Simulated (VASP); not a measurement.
The system is SnSe.

```
Sn Se
1.0
     0.00000    3.01043    3.01043
     3.01043    0.00000    3.01043
     3.01043    3.01043    0.00000
Sn Se
1 1
Direct
  0.00000 0.00000 0.00000
  0.50000 0.50000 0.50000
```

```yaml
Program: VASP 6.6.1
Task: relaxation of cell and atoms
Functional: LDA
Potentials_or_basis: VASP PAW LDA potentials, release 64 (Sn_d, Se)
Cutoff: 500 eV
k_mesh: 6 × 6 × 6
Occupations: gaussian, width 0.02 eV
Spin: no spin polarisation
```

At the start: pressure -3.6 GPa; volume 27.28 Å³/atom.

**Question.** Where does the relaxation end?

**Answer.** Over 3 steps the energy falls by 21.8 meV/atom and the volume is 25.47 Å³/atom (-6.6 %); space group Fm-3m (No. 225, to 0.1 Å) before and after.

The path:
```
step  energy change (eV)  largest force (eV/Å)  pressure (GPa)  volume (Å³)
   1              0.0000                0.0000           -3.63        54.57
   2             -0.0388                0.0000            1.42        49.83
   3             -0.0435                0.0000            0.00        50.94
```

Final structure:
```
Sn Se
1.0
     0.00000    2.94221    2.94221
     2.94221    0.00000    2.94221
     2.94221    2.94221    0.00000
Sn Se
1 1
Direct
  0.00000 0.00000 0.00000
  0.50000 0.50000 0.50000
```

Run time: the LDA cell relaxation behind this (2 atoms in its input) took 25 s of wall time on one MPI rank of Intel Xeon 8259CL. Launch command: `mpirun -np 1 vasp_std > vasp.out`. The host was shared, so the time is rough.
